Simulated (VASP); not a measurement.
# Cr (Fm-3m) in VASP: notebook, part 3 of 3

VASP 6.6.1. The steps go on from the part before.

## 5. Single point, PBE, collinear spin, ferromagnetic start

This run uses another cell than the first one, of 11.88 Å³/atom.

INCAR reads:

```
PREC     = Accurate       # precision mode
ENCUT    = 520            # plane-wave cutoff, eV
EDIFF    = 1E-7           # SCF threshold, eV
ISMEAR   = -1             # smearing method
SIGMA    = 0.05           # smearing width, eV
LREAL    = F              # projectors in reciprocal space
LASPH    = T              # aspherical terms in the spheres
NELM     = 150            # most SCF steps
ALGO     = Normal         # electronic algorithm
ISIF     = 2              # what is computed and relaxed
LWAVE    = F              # write WAVECAR
LCHARG   = F              # write CHGCAR
ISPIN    = 2              # spin polarisation
MAGMOM   = 3              # initial moments
LORBIT   = 11             # projections on sites
LMAXMIX  = 4              # l up to which the mixer works
GGA      = PE             # functional
NBANDS   = 16             # bands
```

KPOINTS reads:

```
regular mesh
0
Gamma
  20 20 20
```

POSCAR reads:

```
Cr
1.0
    0.0000000000      1.8110967364      1.8110967364
    1.8110967364      0.0000000000      1.8110967364
    1.8110967364      1.8110967364      0.0000000000
Cr
1
Direct
    0.0000000000      0.0000000000      0.0000000000
```

Potentials or basis: VASP PAW PBE potentials, release 64 (Cr_pv).

Launch:

```console
cat potpaw_PBE.64/Cr_pv/POTCAR > POTCAR
mpirun -np 1 vasp_std > vasp.out
```

OUTCAR:

```text
PREC = Accurate
   ENCUT = 520
   EDIFF = 1E-7
   ISMEAR = -1
   LREAL = F
   LASPH = T
   NELM = 150
   ISIF = 2
   ISPIN = 2
   LORBIT = 11
   GGA = PE

 ion  position               nearest neighbor table
   1  0.000  0.000  0.000-

  LATTYP: Found a face centered cubic cell.
 ALAT       =     3.6221934728

  Lattice vectors:

 A1 = (   0.0000000000,   1.8110967364,   1.8110967364)
 A2 = (   1.8110967364,   0.0000000000,   1.8110967364)
 A3 = (   1.8110967364,   1.8110967364,   0.0000000000)

Analysis of symmetry for initial positions (statically):
=====================================================================
 Subroutine PRICEL returns:
 Original cell was already a primitive cell.

 Routine SETGRP: Setting up the symmetry group for a
 face centered cubic supercell.

 Subroutine GETGRP returns: Found 48 space group operations
 (whereof 48 operations were pure point group operations)
 out of a pool of 48 trial point group operations.

The static configuration has the point symmetry O_h .

Analysis of symmetry for dynamics (positions and initial velocities):
=====================================================================
 Subroutine PRICEL returns:
 Original cell was already a primitive cell.

 Routine SETGRP: Setting up the symmetry group for a
 face centered cubic supercell.

 Subroutine GETGRP returns: Found 48 space group operations
 (whereof 48 operations were pure point group operations)
 out of a pool of 48 trial point group operations.

The dynamic configuration has the point symmetry O_h .

Analysis of structural, dynamic, and magnetic symmetry:
=====================================================================
 Subroutine PRICEL returns:
 Original cell was already a primitive cell.

 Routine SETGRP: Setting up the symmetry group for a
 face centered cubic supercell.

 Subroutine GETGRP returns: Found 48 space group operations
 (whereof 48 operations were pure point group operations)
 out of a pool of 48 trial point group operations.

The overall configuration has the point symmetry O_h .

 Subroutine INISYM returns: Found 48 space group operations
 (whereof 48 operations are pure point group operations),
 and found     1 'primitive' translations

----------------------------------------------------------------------------------------

                                     Primitive cell

  volume of cell :      11.8811

  direct lattice vectors                    reciprocal lattice vectors
     0.000000000  1.811096736  1.811096736    -0.276075811  0.276075811  0.276075811
     1.811096736  0.000000000  1.811096736     0.276075811 -0.276075811  0.276075811
     1.811096736  1.811096736  0.000000000     0.276075811  0.276075811 -0.276075811

  length of vectors
     2.561277567  2.561277567  2.561277567     0.478177331  0.478177331  0.478177331

  position of ions in fractional coordinates (direct lattice)
     0.000000000  0.000000000  0.000000000

  ion indices of the primitive-cell ions
   primitive index   ion index
                 1           1

----------------------------------------------------------------------------------------

 KPOINTS: regular mesh

[... 52 lines left out ...]
   dimension x,y,z NGX =    20 NGY =   20 NGZ =   20
   dimension x,y,z NGXF=    40 NGYF=   40 NGZF=   40
   ions per type =               1
   NGX,Y,Z   is equivalent  to a cutoff of  12.98, 12.98, 12.98 a.u.
   NGXF,Y,Z  is equivalent  to a cutoff of  25.96, 25.96, 25.96 a.u.
 SYSTEM =  unknown system
   PREC   = accura    normal or accurate (medium, high low for compatibility)
   ISTART =      0    job   : 0-new  1-cont  2-samecut
   ICHARG =      2    charge: 1-file 2-atom 10-const
   ISPIN  =      2    spin polarized calculation?
   LNONCOLLINEAR =      F non collinear calculations
   LSORBIT =      F    spin-orbit coupling
   LASPH  =      T    aspherical Exc in radial PAW
   ENCUT  =  520.0 eV  38.22 Ry    6.18 a.u.   4.76  4.76  4.76*2*pi/ulx,y,z
   NELM   =    150;   NELMIN=  2; NELMDL= -5     # of ELM steps
   EDIFF  = 0.1E-06   stopping-criterion for ELM
   LREAL  =      F    real-space projection
   EDIFFG = 0.1E-05   stopping-criterion for IOM
   NSW    =      0    number of steps for IOM
   IBRION =     -1    ionic relax: 0-MD 1-quasi-New 2-CG
   NFREE  =      0    steps in history (QN), initial steepest desc. (CG)
   ISIF   =      2    stress and relaxation
   ISYM   =      2    0-nonsym 1-usesym 2-fastsym
   POTIM  = 0.5000    time-step for ionic-motion
   TEBEG  =    0.0;   TEEND  =   0.0 temperature during run
   PSTRESS=    0.0 pullay stress
   NELECT =      12.0000    total number of electrons
   NUPDOWN=      -1.0000    fix difference up-down
   EMIN   =  10.00;   EMAX   =-10.00  energy-range for DOS
   EFERMI =   0.00;   METHOD = LEGACY
   ISMEAR =    -1;   SIGMA  =   0.05  broadening in eV -4-tet -1-fermi 0-gaus
   EFERMI_NEDOS =   21; number of points for ismear=-14 and -15
   IALGO  =     38    algorithm
   IMIX   =      4    mixing-type and parameters
     AMIX     =   0.40;   BMIX     =  1.00
     AMIX_MAG =   1.60;   BMIX_MAG =  1.00
  volume/ion in A,a.u.               =      11.88        80.18
  Fermi-wavevector in a.u.,A,eV,Ry     =   1.642544  3.103958 36.707836  2.697950
  Thomas-Fermi vector in A             =   2.732828
   LORBIT       =     11    0 simple, 1 ext, 2 COOP (PROOUT), +10 PAW based schemes
   GGA     = PE    functional components
   LHFCALC =     F    Hartree Fock is set to
   AEXX    =    0.0000 exact exchange contribution
   IVDW    =     0    specifies the selected vdW correction
   LEPSILON=     F    determine dielectric tensor
   LRPA    =     F    only Hartree local field effects (RPA)
 spin polarized calculation
  energy-cutoff  :      520.00
  volume of cell :       11.88
 maximum number of plane-waves:       332
   NGX =  9   NGY =  9   NGZ =  9

 number of electron      12.0000010 magnetization       0.0004557

 Free energy of the ion-electron system (eV)
  ---------------------------------------------------
  ext. energy  EPLUGINS =         0.00000000
  ---------------------------------------------------
  free energy    TOTEN  =        -9.13055881 eV

  energy without entropy =       -9.11552361  energy(sigma->0) =       -9.12304121

 E-fermi :  10.3283     XC(G=0): -13.4958

 val. band max:       10.3240450994   @ k =   0.4500   0.1500   0.0500
 cond. band min:      10.3408066775   @ k =   0.2000   0.1500   0.0500
 fundamental gap:      0.0167615781
 Fermi energy:        10.3283392038

 spin component 1

 k-point     1 :       0.0000    0.0000    0.0000
  band No.  band energies     occupation
      1     -32.0377      1.00000
      2     -32.0377      1.00000
      3     -32.0377      1.00000
      4       2.8289      1.00000
      5       9.9041      0.99979
      6       9.9041      0.99979
[... 435 lines left out ...]
      5       9.7456      0.99999
      6       9.9186      0.99972
[... 8 lines left out ...]
     15      38.0607      0.00000
     16      39.0232      0.00000

 [... further k-points ...]

 spin component 2

 k-point     1 :       0.0000    0.0000    0.0000
  band No.  band energies     occupation
      1     -32.0372      1.00000
      2     -32.0372      1.00000
      3     -32.0372      1.00000
      4       2.8290      1.00000
      5       9.9045      0.99979
      6       9.9045      0.99979
[... 435 lines left out ...]
      5       9.7459      0.99999
      6       9.9189      0.99972
[... 8 lines left out ...]
     15      38.0608      0.00000
     16      39.0233      0.00000

 [... further k-points ...]

------------------------ aborting loop because EDIFF is reached ----------------------------------------

  FORCE on cell =-STRESS in cart. coord.  units (eV):
  Direction    XX          YY          ZZ          XY          YZ          ZX
  --------------------------------------------------------------------------------------
  -------------------------------------------------------------------------------------
  Total       -0.0334701     -0.0334701     -0.0334701      0.0000000     -0.0000000      0.0000000
  in kB       -4.5134900     -4.5134900     -4.5134900      0.0000000     -0.0000000      0.0000000
  external PRESSURE =      -4.5134900 kB  Pullay stress =       0.0000000 kB

 VOLUME and BASIS-vectors are now :
 -----------------------------------------------------------------------------
  energy-cutoff  :      520.00
  volume of cell :       11.88
      direct lattice vectors                 reciprocal lattice vectors
     0.000000000  1.811096736  1.811096736    -0.276075811  0.276075811  0.276075811
     1.811096736  0.000000000  1.811096736     0.276075811 -0.276075811  0.276075811
     1.811096736  1.811096736  0.000000000     0.276075811  0.276075811 -0.276075811

 POSITION                                       TOTAL-FORCE (eV/Angst)
 -----------------------------------------------------------------------------------
      0.00000      0.00000      0.00000        -0.000000      0.000000     -0.000000
 -----------------------------------------------------------------------------------
    total drift:                                0.000000      0.000000      0.000000

  FREE ENERGIE OF THE ION-ELECTRON SYSTEM (eV)
  ---------------------------------------------------
  free  energy   TOTEN  =        -9.1305588126 eV

  energy  without entropy=       -9.1155236103  energy(sigma->0) =       -9.12304121

 total charge

# of ion       s       p       d       tot
------------------------------------------
    1        0.441   6.373   4.198  11.012

 magnetization (x)

# of ion       s       p       d       tot
------------------------------------------
    1       -0.000   0.000   0.000   0.000
```

Wall time 1.8 min (1 thread of Intel Xeon Platinum 8259CL at 2.50GHz (Skylake/Cascade Lake), shared host); peak memory 0.18 GiB.

Results:

```
Free energy                                           : -9.1306 eV
Pressure                                              : -0.5 GPa
Band gap on the k mesh                                : zero (filled and empty bands overlap)
Net moment                                            : 0.00 μB per cell
Valence electrons inside the program's atomic spheres : Cr 11.01
```

Levels at points of the mesh, in eV from the Fermi level:
Spin up:
```csv
k point,band 2,band 3,band 4,band 5,band 6,band 7,band 8,band 9,band 10,band 11
"(0.00, 0.00, 0.00)",-42.37,-42.37,-7.50,-0.42,-0.42,-0.42,1.33,1.33,7.53,19.80
"(0.50, 0.00, 0.00)",-42.47,-42.47,-3.90,-0.54,-0.54,0.83,2.53,2.53,7.52,9.37
"(0.50, 0.50, 0.00)",-42.66,-42.66,-4.10,-3.26,2.50,2.84,2.84,3.71,7.52,12.36
```
Spin down:
| k point | band 2 | band 3 | band 4 | band 5 | band 6 | band 7 | band 8 | band 9 | band 10 | band 11 |
| --- | --- | --- | --- | --- | --- | --- | --- | --- | --- | --- |
| (0.00, 0.00, 0.00) | -42.37 | -42.37 | -7.50 | -0.42 | -0.42 | -0.42 | 1.33 | 1.33 | 7.53 | 19.80 |
| (0.50, 0.00, 0.00) | -42.47 | -42.47 | -3.90 | -0.54 | -0.54 | 0.83 | 2.53 | 2.53 | 7.52 | 9.37 |
| (0.50, 0.50, 0.00) | -42.66 | -42.66 | -4.10 | -3.26 | 2.50 | 2.84 | 2.84 | 3.71 | 7.52 | 12.36 |

Caveat: the moments typed at the start vanished in this run.
